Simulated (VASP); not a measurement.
# FeBiO3 (Cc) in VASP: single point with PBE+U

Aim: the single point of FeBiO3 with PBE+U.

Program: VASP 6.6.1. These are calculated values, not measurements. Logs are shortened: lines on timing, memory, paths and dates and some standing lists are left out, and cuts for length are marked.

**1. The cell of the first run**

The typed cell holds 10 atoms: a = 5.724 Å, b = 5.724 Å, c = 5.724 Å, α = 59.01°, β = 59.00°, γ = 59.00°.

**2. Single point, PBE+U, collinear spin, ferromagnetic start**

The input, INCAR:

```
PREC     = Accurate       # precision mode
ENCUT    = 600            # plane-wave cutoff, eV
EDIFF    = 1E-6           # SCF threshold, eV
ISMEAR   = -1             # smearing method
SIGMA    = 0.1            # smearing width, eV
LREAL    = False          # projectors in reciprocal space
LASPH    = True           # aspherical terms in the spheres
NELM     = 200            # most SCF steps
ALGO     = Normal         # electronic algorithm
ISIF     = 2              # what is computed and relaxed
LWAVE    = False          # write WAVECAR
LCHARG   = False          # write CHGCAR
ISPIN    = 2              # spin polarisation
MAGMOM   = 0 0 4 4 0 0 0 0 0 0 # initial moments
LORBIT   = 11             # projections on sites
LMAXMIX  = 4              # l up to which the mixer works
LDAU     = True           # DFT+U
LDAUTYPE = 2            
LDAUL    = -1 2 -1        # shell
LDAUU    = 0 3.97 0       # U, eV
LDAUJ    = 0 0 0        
LDAUPRINT= 1            
GGA      = PE             # functional
NBANDS   = 56             # bands
ISYM     = 0            
GGA_COMPAT= False
```

The input, KPOINTS:

```
regular mesh
0
Gamma
  4 4 4
```

The input, POSCAR:

```
FeBiO3
1.0
    2.8189522906      1.6275067867      4.7088548329
   -2.8186869083      1.6277178249      4.7086212596
    0.0003154555     -3.2548369431      4.7085995060
Bi Fe O
2 2 6
Direct
    0.0023602750      0.0026246021      0.0013671823
    0.5023673153      0.5026502891      0.5013447589
    0.2227715721      0.2230481549      0.2217529642
    0.7227678991      0.7230333646      0.7217670017
    0.3905357532      0.5354915513      0.9353913287
    0.9363182277      0.3908602444      0.5342109105
    0.5351698764      0.9366289367      0.3895731411
    0.4363168659      0.0354908030      0.8895766546
    0.0351659532      0.8908550209      0.4353509197
    0.8905354162      0.4366591398      0.0342154328
```

Potentials or basis: VASP PAW PBE potentials, release 64 (Bi_d, Fe, O).

Started as:

```bash
cat potpaw_PBE.64/Bi_d/POTCAR potpaw_PBE.64/Fe/POTCAR potpaw_PBE.64/O/POTCAR > POTCAR
mpirun -np 1 vasp_std > vasp.out
```

OUTCAR:

```text
PREC = Accurate
   ENCUT = 600
   EDIFF = 1E-6
   ISMEAR = -1
   LREAL = False
   LASPH = True
   NELM = 200
   ISIF = 2
   ISPIN = 2
   LORBIT = 11
   GGA = PE
   ISYM = 0

 ion  position               nearest neighbor table
   1  0.002  0.003  0.001-   9 2.31   8 2.31  10 2.31   5 2.51   7 2.51   6 2.51   3 3.11   4 3.34
                             4 3.34   4 3.34
   2  0.502  0.503  0.501-   7 2.31   6 2.31   5 2.31  10 2.51   9 2.51   8 2.51   4 3.11   3 3.34
                             3 3.34   3 3.34
   3  0.223  0.223  0.222-   5 1.98   7 1.98   6 1.98   8 2.15  10 2.15   9 2.15   1 3.11   2 3.34
                             2 3.34   2 3.34
   4  0.723  0.723  0.722-   9 1.98  10 1.98   8 1.98   6 2.15   5 2.15   7 2.15   2 3.11   1 3.34
                             1 3.34   1 3.34
   5  0.391  0.535  0.935-   3 1.98   4 2.15   2 2.31   1 2.51
   6  0.936  0.391  0.534-   3 1.98   4 2.15   2 2.31   1 2.51
   7  0.535  0.937  0.390-   3 1.98   4 2.15   2 2.31   1 2.51
   8  0.436  0.035  0.890-   4 1.98   3 2.15   1 2.31   2 2.51
   9  0.035  0.891  0.435-   4 1.98   3 2.15   1 2.31   2 2.51
  10  0.891  0.437  0.034-   4 1.98   3 2.15   1 2.31   2 2.51

IMPORTANT INFORMATION: All symmetrisations will be switched off!
NOSYMM: (Re-)initialisation of all symmetry stuff for point group C_1.

----------------------------------------------------------------------------------------

                                     Primitive cell

  volume of cell :     129.6090

  direct lattice vectors                    reciprocal lattice vectors
     2.818952291  1.627506787  4.708854833     0.177380113  0.102412250  0.070780965
    -2.818686908  1.627717825  4.708621260    -0.177378312  0.102398970  0.070795553
     0.000315455 -3.254836943  4.708599506    -0.000010600 -0.204817246  0.070796691

  length of vectors
     5.724385049  5.724122236  5.724060878     0.216706988  0.216704003  0.216707812

  position of ions in fractional coordinates (direct lattice)
     0.002360275  0.002624602  0.001367182
     0.502367315  0.502650289  0.501344759
     0.222771572  0.223048155  0.221752964
     0.722767899  0.723033365  0.721767002
     0.390535753  0.535491551  0.935391329
     0.936318228  0.390860244  0.534210911
     0.535169876  0.936628937  0.389573141
     0.436316866  0.035490803  0.889576655
     0.035165953  0.890855021  0.435350920
     0.890535416  0.436659140  0.034215433

  ion indices of the primitive-cell ions
   primitive index   ion index
                 1           1
                 2           2
                 3           3
                 4           4
                 5           5
                 6           6
                 7           7
                 8           8
                 9           9
                10          10

----------------------------------------------------------------------------------------

 KPOINTS: regular mesh

Automatic generation of k-mesh.
 Grid dimensions read from file:
 generate k-points for:    4    4    4

 Generating k-lattice:

  Cartesian coordinates                     Fractional coordinates (reciprocal lattice)
     0.044345028  0.025603062  0.017695241     0.250000000  0.000000000  0.000000000
    -0.044344578  0.025599742  0.017698888     0.000000000  0.250000000  0.000000000
    -0.000002650 -0.051204312  0.017699173     0.000000000  0.000000000  0.250000000

  Length of vectors
     0.054176747  0.054176001  0.054176953

  Shift w.r.t. Gamma in fractional coordinates (k-lattice)
     0.000000000  0.000000000  0.000000000

 Subroutine IBZKPT returns following result:
 ===========================================
[... 120 lines left out ...]
  o =  0.9786  v =  0.2515  0.5719  0.0028 -0.2391  0.7433  0.0000  0.0000  0.0000  0.0000  0.0000      0.0000  0.0000  0.0000  0.0000  0.0000  0.0000  0.0000  0.0000  0.0000  0.0000
  o =  0.9788  v =  0.0025  0.0021 -1.0000  0.0006  0.0014  0.0000  0.0000  0.0000  0.0000  0.0000      0.0000  0.0000  0.0000  0.0000  0.0000  0.0000  0.0000  0.0000  0.0000  0.0000
  o =  1.0406  v =  0.0318  0.5614  0.0001 -0.5482 -0.6191  0.0000  0.0000  0.0000  0.0000  0.0000      0.0000  0.0000  0.0000  0.0000  0.0000  0.0000  0.0000  0.0000  0.0000  0.0000
  o =  1.0406  v = -0.6191  0.5482 -0.0001  0.5614 -0.0317  0.0000  0.0000  0.0000  0.0000  0.0000      0.0000  0.0000  0.0000  0.0000  0.0000  0.0000  0.0000  0.0000  0.0000  0.0000

atom =   4  type =  2  l = 2

 onsite density matrix

spin component  1

  1.0024  0.0199 -0.0000 -0.0226  0.0000
  0.0199  1.0168 -0.0000  0.0000 -0.0226
 -0.0000 -0.0000  0.9788 -0.0000  0.0000
 -0.0226  0.0000 -0.0000  1.0168 -0.0199
  0.0000 -0.0226  0.0000 -0.0199  1.0024

spin component  2

  0.1552  0.0399  0.0000 -0.0704  0.0000
  0.0399  0.1937 -0.0000  0.0000 -0.0704
  0.0000 -0.0000  0.0880 -0.0000  0.0000
 -0.0704  0.0000 -0.0000  0.1937 -0.0399
  0.0000 -0.0704  0.0000 -0.0399  0.1552

 occupancies and eigenvectors

  o =  0.0880  v =  0.0000  0.0000  0.0000  0.0000  0.0000  0.0006  0.0001 -1.0000  0.0005  0.0006      0.0000  0.0000  0.0000  0.0000  0.0000  0.0000  0.0000  0.0000  0.0000  0.0000
  o =  0.0913  v =  0.0000  0.0000  0.0000  0.0000  0.0000  0.0219  0.5304  0.0007  0.3206  0.7845      0.0000  0.0000  0.0000  0.0000  0.0000  0.0000  0.0000  0.0000  0.0000  0.0000
  o =  0.0913  v =  0.0000  0.0000  0.0000  0.0000  0.0000 -0.7845  0.3206 -0.0007 -0.5304  0.0219      0.0000  0.0000  0.0000  0.0000  0.0000  0.0000  0.0000  0.0000  0.0000  0.0000
  o =  0.2576  v =  0.0000  0.0000  0.0000  0.0000  0.0000 -0.5432 -0.6678  0.0000  0.4122  0.2982      0.0000  0.0000  0.0000  0.0000  0.0000  0.0000  0.0000  0.0000  0.0000  0.0000
  o =  0.2576  v =  0.0000  0.0000  0.0000  0.0000  0.0000  0.2982 -0.4122  0.0001 -0.6678  0.5433      0.0000  0.0000  0.0000  0.0000  0.0000  0.0000  0.0000  0.0000  0.0000  0.0000
  o =  0.9786  v = -0.0344  0.4827  0.0011  0.3891  0.7839  0.0000  0.0000  0.0000  0.0000  0.0000      0.0000  0.0000  0.0000  0.0000  0.0000  0.0000  0.0000  0.0000  0.0000  0.0000
  o =  0.9786  v = -0.7839  0.3890 -0.0056 -0.4826 -0.0344  0.0000  0.0000  0.0000  0.0000  0.0000      0.0000  0.0000  0.0000  0.0000  0.0000  0.0000  0.0000  0.0000  0.0000  0.0000
  o =  0.9788  v =  0.0043 -0.0017 -1.0000  0.0031  0.0011  0.0000  0.0000  0.0000  0.0000  0.0000      0.0000  0.0000  0.0000  0.0000  0.0000  0.0000  0.0000  0.0000  0.0000  0.0000
  o =  1.0406  v = -0.5606 -0.7204  0.0001  0.3111  0.2646  0.0000  0.0000  0.0000  0.0000  0.0000      0.0000  0.0000  0.0000  0.0000  0.0000  0.0000  0.0000  0.0000  0.0000  0.0000
  o =  1.0406  v =  0.2645 -0.3111  0.0001 -0.7203  0.5607  0.0000  0.0000  0.0000  0.0000  0.0000      0.0000  0.0000  0.0000  0.0000  0.0000  0.0000  0.0000  0.0000  0.0000  0.0000

 number of electron      82.0000000 magnetization       9.9994306

 Free energy of the ion-electron system (eV)
  ---------------------------------------------------
  ext. energy  EPLUGINS =         0.00000000
  ---------------------------------------------------
  free energy    TOTEN  =       -62.60449402 eV

  energy without entropy =      -62.60394493  energy(sigma->0) =      -62.60421948

 E-fermi :   6.0500     XC(G=0): -11.1095

 val. band max:        5.3753586542   @ k =   0.0000   0.0000   0.0000
 cond. band min:       6.8084752276   @ k =  -0.0000  -0.2500   0.5000
 fundamental gap:      1.4331165735
 Fermi energy:         6.0500299026

 spin component 1

 k-point     1 :       0.0000    0.0000    0.0000
  band No.  band energies     occupation
      1     -16.9557      1.00000
      2     -16.9557      1.00000
      3     -16.8716      1.00000
      4     -16.8715      1.00000
      5     -16.8638      1.00000
      6     -16.8338      1.00000
[... 2681 lines left out ...]
     52      11.3322      0.00000
     53      14.9839      0.00000

 [... further k-points ...]

 [bands above 53 left out]

------------------------ aborting loop because EDIFF is reached ----------------------------------------

  FORCE on cell =-STRESS in cart. coord.  units (eV):
  Direction    XX          YY          ZZ          XY          YZ          ZX
  --------------------------------------------------------------------------------------
  -------------------------------------------------------------------------------------
  Total       -0.4742608     -0.4740150     -0.0012527      0.0017032     -0.0009128     -0.0010121
  in kB       -5.8626311     -5.8595925     -0.0154857      0.0210538     -0.0112837     -0.0125111
  external PRESSURE =      -3.9125698 kB  Pullay stress =       0.0000000 kB

 VOLUME and BASIS-vectors are now :
 -----------------------------------------------------------------------------
  energy-cutoff  :      600.00
  volume of cell :      129.61
      direct lattice vectors                 reciprocal lattice vectors
     2.818952291  1.627506787  4.708854833     0.177380113  0.102412250  0.070780965
    -2.818686908  1.627717825  4.708621260    -0.177378312  0.102398970  0.070795553
     0.000315455 -3.254836943  4.708599506    -0.000010600 -0.204817246  0.070796691

 POSITION                                       TOTAL-FORCE (eV/Angst)
 -----------------------------------------------------------------------------------
     -0.00074      0.00366      0.02991         0.000099      0.000291     -0.047490
     -0.00051      0.00398      7.09300         0.000159     -0.000038     -0.048208
     -0.00065      0.00385      3.14339        -0.000161     -0.000089      0.136699
     -0.00033      0.00397     10.20641        -0.000013     -0.000226      0.137303
     -0.40819     -1.53732      8.76479        -0.025547     -0.072520     -0.029820
      1.53789      0.42131      8.76478         0.075722      0.014149     -0.029824
     -1.13132      1.12756      8.76461        -0.050150      0.058242     -0.029667
      1.13020     -2.12755      6.41033         0.050114      0.058490     -0.029686
     -2.41177      0.09030      6.41018         0.025482     -0.072551     -0.029623
      1.27958      2.04874      6.41057        -0.075706      0.014252     -0.029683
 -----------------------------------------------------------------------------------
    total drift:                                0.000162      0.000186     -0.001069

  FREE ENERGIE OF THE ION-ELECTRON SYSTEM (eV)
  ---------------------------------------------------
  free  energy   TOTEN  =       -62.6044940201 eV

  energy  without entropy=      -62.6039449306  energy(sigma->0) =      -62.60421948

 total charge

# of ion       s       p       d       tot
------------------------------------------
    1        1.649   0.846  10.018  12.514
    2        1.649   0.846  10.018  12.514
    3        0.364   0.503   5.779   6.647
    4        0.364   0.503   5.779   6.647
    5        1.566   3.421   0.000   4.987
    6        1.566   3.421   0.000   4.988
    7        1.566   3.421   0.000   4.987
    8        1.566   3.421   0.000   4.988
    9        1.566   3.421   0.000   4.987
   10        1.566   3.421   0.000   4.987
--------------------------------------------------
tot         13.424  23.228  31.595  68.247

 magnetization (x)

# of ion       s       p       d       tot
------------------------------------------
    1        0.005   0.010   0.001   0.016
    2        0.005   0.010   0.001   0.016
    3        0.025   0.041   4.226   4.292
    4        0.025   0.041   4.226   4.292
    5        0.011   0.182   0.000   0.193
    6        0.011   0.182   0.000   0.193
    7        0.011   0.182   0.000   0.193
    8        0.011   0.182   0.000   0.193
    9        0.011   0.182   0.000   0.193
   10        0.011   0.182   0.000   0.193
--------------------------------------------------
tot          0.126   1.195   8.453   9.774
```

It took 9.8 min on 1 thread of Intel Xeon 6975P-C (Granite Rapids), shared host; peak memory 0.7 GiB.

What came out:

```yaml
Free_energy: -62.6045 eV
Pressure: -0.4 GPa
Largest_force: 0.137 eV/Å
Band_gap_on_the_k_mesh: 1.43 eV (least direct gap 1.52 eV)
Net_moment: 10.00 μB per cell
Site_moments: Bi +0.02; Fe +4.29; O +0.19 μB
Valence_electrons_inside_the_program's_atomic_spheres: Bi 12.51; Fe 6.65; O 4.99
```

Forces on the atoms (eV/Å):
```
Bi   0.000  0.000 -0.047
Bi   0.000  0.000 -0.048
Fe   0.000  0.000  0.137
Fe   0.000  0.000  0.137
O   -0.026 -0.073 -0.030
O    0.076  0.014 -0.030
O   -0.050  0.058 -0.030
O    0.050  0.058 -0.030
O    0.025 -0.073 -0.030
O   -0.076  0.014 -0.030
```

Stress tensor (GPa, compression positive):
```
-0.59  0.00  0.00
 0.00 -0.59  0.00
 0.00  0.00  0.00
```

Levels at points of the mesh, in eV from the valence-band top:
Spin up:
```
           k point  band 44  band 45  band 46  band 47  band 48  band 49
(0.00, 0.00, 0.00)    -0.85     0.00     0.00     4.92     4.92     5.50
(0.50, 0.00, 0.00)    -0.79    -0.47    -0.47     3.63     3.63     4.92
(0.00, 0.50, 0.00)    -0.79    -0.47    -0.47     3.63     3.63     4.92
(0.00, 0.00, 0.50)    -0.79    -0.47    -0.47     3.63     3.63     4.92
(0.50, 0.50, 0.00)    -0.59    -0.50    -0.01     2.90     4.16     4.40
(0.50, 0.00, 0.50)    -0.59    -0.50    -0.01     2.90     4.16     4.40
(0.00, 0.50, 0.50)    -0.59    -0.50    -0.01     2.89     4.16     4.40
(0.50, 0.50, 0.50)    -0.81    -0.46    -0.46     3.43     3.43     5.25
```
Spin down:
| k point | band 32 | band 33 | band 34 | band 35 | band 36 | band 37 | band 38 | band 39 | band 40 | band 41 |
| --- | --- | --- | --- | --- | --- | --- | --- | --- | --- | --- |
| (0.00, 0.00, 0.00) | -1.46 | -0.91 | -0.91 | -0.79 | -0.64 | 1.52 | 1.52 | 1.75 | 1.75 | 1.78 |
| (0.50, 0.00, 0.00) | -1.67 | -1.44 | -1.44 | -0.79 | -0.79 | 1.57 | 1.57 | 1.79 | 1.79 | 2.10 |
| (0.00, 0.50, 0.00) | -1.67 | -1.44 | -1.44 | -0.79 | -0.79 | 1.57 | 1.57 | 1.79 | 1.79 | 2.10 |
| (0.00, 0.00, 0.50) | -1.67 | -1.44 | -1.44 | -0.79 | -0.79 | 1.57 | 1.57 | 1.79 | 1.79 | 2.10 |
| (0.50, 0.50, 0.00) | -1.55 | -1.47 | -1.30 | -1.18 | -0.44 | 1.57 | 1.68 | 1.90 | 1.96 | 1.98 |
| (0.50, 0.00, 0.50) | -1.55 | -1.47 | -1.30 | -1.18 | -0.44 | 1.57 | 1.68 | 1.90 | 1.96 | 1.98 |
| (0.00, 0.50, 0.50) | -1.55 | -1.47 | -1.30 | -1.18 | -0.44 | 1.57 | 1.68 | 1.90 | 1.96 | 1.98 |
| (0.50, 0.50, 0.50) | -1.67 | -1.67 | -1.67 | -0.50 | -0.50 | 1.87 | 1.87 | 1.88 | 1.88 | 1.88 |

Eigenvalues of the final occupation matrices:
```csv
site,spin,trace,eigenvalues
site 3 d,1,5.02,0.98 0.98 0.98 1.04 1.04
site 3 d,2,0.79,0.09 0.09 0.09 0.26 0.26
site 4 d,1,5.02,0.98 0.98 0.98 1.04 1.04
site 4 d,2,0.79,0.09 0.09 0.09 0.26 0.26
```

Caveat: spin-orbit coupling is left out, which moves the levels of the heavy elements; the run started ferromagnetic, and an antiferromagnetic order may lie lower in energy. The state reached can hang on the start; a lower one may exist.
